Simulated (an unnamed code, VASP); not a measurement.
## ZrS in VASP and in the unnamed code

The input INCAR:

```
SYSTEM = ZrS
PREC = Accurate
ENCUT = 520
EDIFF = 1E-7
ISMEAR = 0
SIGMA = 0.15
LREAL = .False.
LASPH = .True.
NELM = 80
ALGO = Normal
ISIF = 2
LWAVE = .False.
LCHARG = .False.
GGA = PS
NBANDS = 16
```

KPOINTS

```
regular mesh
0
Gamma
  16 16 16
  0 0 0
```

POSCAR

```
ZrS
1.0
    0.0000000000      2.6824491792      2.5231840067
    2.5444968643      0.0000000000      2.5231840067
    2.5444968643      2.6824491792      0.0000000000
Zr S
1 1
Direct
    0.0000000000      0.0000000000      0.0000000000
    0.5000000000      0.5000000000      0.5000000000
```

Input for the unnamed code:

```yaml
crystal:
  lattice:
    - [0.0, 2.6824491792, 2.5231840067]
    - [2.5444968643, 0.0, 2.5231840067]
    - [2.5444968643, 2.6824491792, 0.0]
  atoms:
    - { symbol: Zr, position: [0.0, 0.0, 0.0] }
    - { symbol: S, position: [0.5, 0.5, 0.5] }
basis:
  ecutwfc: 420
kpoints:
  mp_grid: { grid: [16, 16, 16] }
hamiltonian:
  xc: pbesol
  pseudopotentials: { kind: paw, paw: { folder: soft_1 } }
scf:
  occupations: { method: gaussian, width: 0.15 }
output:
  forces: true
  stress: true
  eigenvalues: true
```

Change from the starting cell: strain +e along x and -e along y -0.0267, strain +e along z and -e/2 along x and y -0.0233.

Alike in both runs: task single point; functional PBEsol; k mesh 16 × 16 × 16; occupations gaussian, width 0.15 eV; no spin polarisation.

```csv
,VASP,unnamed code
version,VASP 6.6.1,unnamed code
potentials or method,"VASP PAW PBE potentials, release 64 (Zr_sv, S)","scalar-relativistic, plane waves, PAW"
plane-wave cutoff (eV),520,420
valence electrons in the cell,18,18
```

VASP gave:

```
gap on the k mesh at the Fermi level (eV)                     : none
pressure (GPa)                                                : 1.6
traceless stress, the component that is largest in VASP (GPa) : -10.48
```

Problem. What did the unnamed code give for the same quantities?

Solution. gap on the k mesh at the Fermi level (eV): none; pressure (GPa): 1.4; traceless stress, the component that is largest in VASP (GPa): -10.41.

VASP's potentials were made for PBE, not for PBEsol, and the unnamed code warns of the same on its side. A gap of «none» marks a metal or a gap that the smearing closes.

How long it took:

- unnamed code: 34 s of wall time on 1 thread of an Arm Neoverse N1, started by `dft run input.yaml --threads 1 --pin off --max-ram 2048MiB --backend cpu --events-out ev --progress --plain --runs-dir out`.

Each run was timed once on a host shared with other jobs, which can slow it. A run may also have computed things that aren't shown. The unnamed code was a development build. These times show the scale of the cost.
